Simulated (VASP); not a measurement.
Crystal: SnC3.

```
C Sn
1.0
     1.49827    0.86503    4.89333
    -1.49827    0.86503    4.89333
     0.00000   -1.73005    4.89333
C Sn
3 1
Direct
  0.00000 0.00000 0.00000
  0.50000 0.50000 0.50000
  0.37500 0.37500 0.37500
  0.87500 0.87500 0.87500
```

- Program: VASP 6.6.1
- Task: relaxation of cell and atoms
- Functional: PBE
- Potentials or basis: VASP PAW PBE potentials, release 64 (C, Sn_d)
- Cutoff: 600 eV
- k mesh: 10 × 10 × 10
- Occupations: fermi-dirac, width 0.02 eV
- Spin: no spin polarisation

At the start: pressure 69.5 GPa; volume 9.51 Å³/atom.

**Question.** How do energy, volume and symmetry change on relaxing?

**Answer.** Over 16 steps the energy falls by 1042.2 meV/atom and the volume is 11.14 Å³/atom (+17.1 %); space group R3m (No. 160, to 0.1 Å) before and after.

The path:
```csv
step,energy change (eV),largest force (eV/Å),pressure (GPa),volume (Å³)
1,0.0000,10.8107,69.45,38.05
2,-1.0696,3.1508,-19.73,65.57
3,-3.5894,3.8891,-11.94,48.54
4,-3.6296,3.8269,-9.54,47.67
5,-3.6434,3.7252,-6.23,46.67
6,-3.6429,6.7269,6.71,45.77
7,-4.1155,0.2846,-3.28,46.16
8,-4.1158,0.2594,-3.12,46.15
9,-4.1590,0.2875,-0.04,44.94
10,-4.1605,0.3620,0.78,44.65
11,-4.1676,0.2209,-0.65,44.63
12,-4.1679,0.2285,-0.40,44.63
13,-4.1677,0.2756,0.33,44.48
14,-4.1689,0.0398,-0.06,44.56
15,-4.1689,0.0123,0.03,44.54
16,-4.1689,0.0030,0.01,44.54
```

Final structure:
```yaml
crystal:
  lattice:
    - [1.57197, 0.90758, 5.20330]
    - [-1.57197, 0.90758, 5.20330]
    - [0.00000, -1.81515, 5.20330]
  atoms:
    - { symbol: C, position: [0.01470, 0.01470, 0.01470] }
    - { symbol: C, position: [0.47699, 0.47699, 0.47699] }
    - { symbol: C, position: [0.38316, 0.38316, 0.38316] }
    - { symbol: Sn, position: [0.87514, 0.87514, 0.87514] }
```

Caveat: the volume moved by over 15 % at a fixed basis, so the end points are rough.

The PBE cell relaxation behind this (4 atoms in its input) took 74 min of wall time on one MPI rank of AMD EPYC 7R43 (Zen 3). Command: `mpirun -np 1 vasp_std > vasp.out`. The host was shared with other jobs, which can slow a run.
